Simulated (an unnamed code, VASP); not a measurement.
## Two plane-wave programs on AlFe4

```
Al Fe
1.0
     4.05142    0.00000    0.00000
     0.00000    4.05142    0.00000
     0.00000    0.00000    4.05142
Al Fe
1 4
Direct
  0.00000 0.00000 0.00000
  0.50000 0.00000 0.00000
  0.00000 0.50000 0.00000
  0.00000 0.00000 0.50000
  0.50000 0.50000 0.50000
```

Alike in both runs: task relaxation of cell and atoms; functional PBE; k mesh 4 × 4 × 4; occupations gaussian, width 0.1 eV; collinear spin.

```csv
,VASP,unnamed code
version,VASP 6.6.1,unnamed code
potentials or method,"VASP PAW PBE potentials, release 64 (Al, Fe), cutoff 600 eV","scalar-relativistic, plane waves, PAW"
valence electrons in the cell,35,67
```

VASP gave:

- gap on the k mesh at the Fermi level, each at its own relaxed structure (eV): none
- net moment per atom (μB): 2.01
- size of the moment on the site where the two differ most (μB): 2.39
- relaxed volume (Å³/atom): 15.71
- relaxed length of the cell vector where the two differ most in proportion (Å): 4.283

Question: Estimate the unnamed code's values.

Answer: gap on the k mesh at the Fermi level, each at its own relaxed structure (eV): none; net moment per atom (μB): 2.01; size of the moment on the site where the two differ most (μB): 2.31; relaxed volume (Å³/atom): 15.66; relaxed length of the cell vector where the two differ most in proportion (Å): 4.278.

Site moments also hang on the region over which each program counts them. A gap of «none» marks a metal or a gap that the smearing closes. VASP's potentials hold 35 valence electrons a cell and the unnamed code's 67, so a difference there can come from the potentials and not from the codes.

The k mesh is coarse, so the values compare programs but aren't converged. Noted on VASP's run: the volume moved by over 15 %.

Cost of the runs:

- unnamed code: 26 s of wall time on 1 thread of an Intel Xeon Platinum 8375C (Ice Lake), started by `dft run input.yaml --threads 1 --pin off --max-ram 2560MiB --backend cpu --events-out ev --progress --plain --runs-dir out`.

Each time is that of a single run on a shared host, so it is rough. The unnamed code's time covers its whole relaxation, of 6 steps. The unnamed code was a development build. These times show the scale of the cost.
